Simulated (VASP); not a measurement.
# C: single point with PBE

C, a slab with vacuum:

```
CELL_PARAMETERS angstrom
2.46652 0.00000 0.00000
1.23326 2.13607 0.00000
0.00000 0.00000 23.83567
ATOMIC_POSITIONS crystal
C 0.00000 0.00000 0.42029
C 0.66667 0.66667 0.42029
```

| Item | Value |
| --- | --- |
| Program | VASP 6.6.1 |
| Task | single point |
| Functional | PBE |
| Potentials or basis | VASP PAW PBE potentials, release 64 (C) |
| Cutoff | 520 eV |
| k mesh | 15 × 15 × 1 |
| Occupations | gaussian, width 0.05 eV |
| Spin | no spin polarisation |

| Item | Value |
| --- | --- |
| Band gap on the k mesh | zero (filled and empty bands touch) |

Levels at points of the mesh, in eV from the Fermi level:
| k point | band 1 | band 2 | band 3 | band 4 | band 5 | band 6 | band 7 | band 8 | band 9 |
| --- | --- | --- | --- | --- | --- | --- | --- | --- | --- |
| (0.00, 0.00, 0.00) | -19.52 | -7.61 | -3.05 | -3.05 | 3.26 | 4.04 | 4.33 | 4.91 | 5.25 |

It took 44 s on 1 thread of Intel Xeon 8481C, on a shared host, peak memory 0.23 GiB.
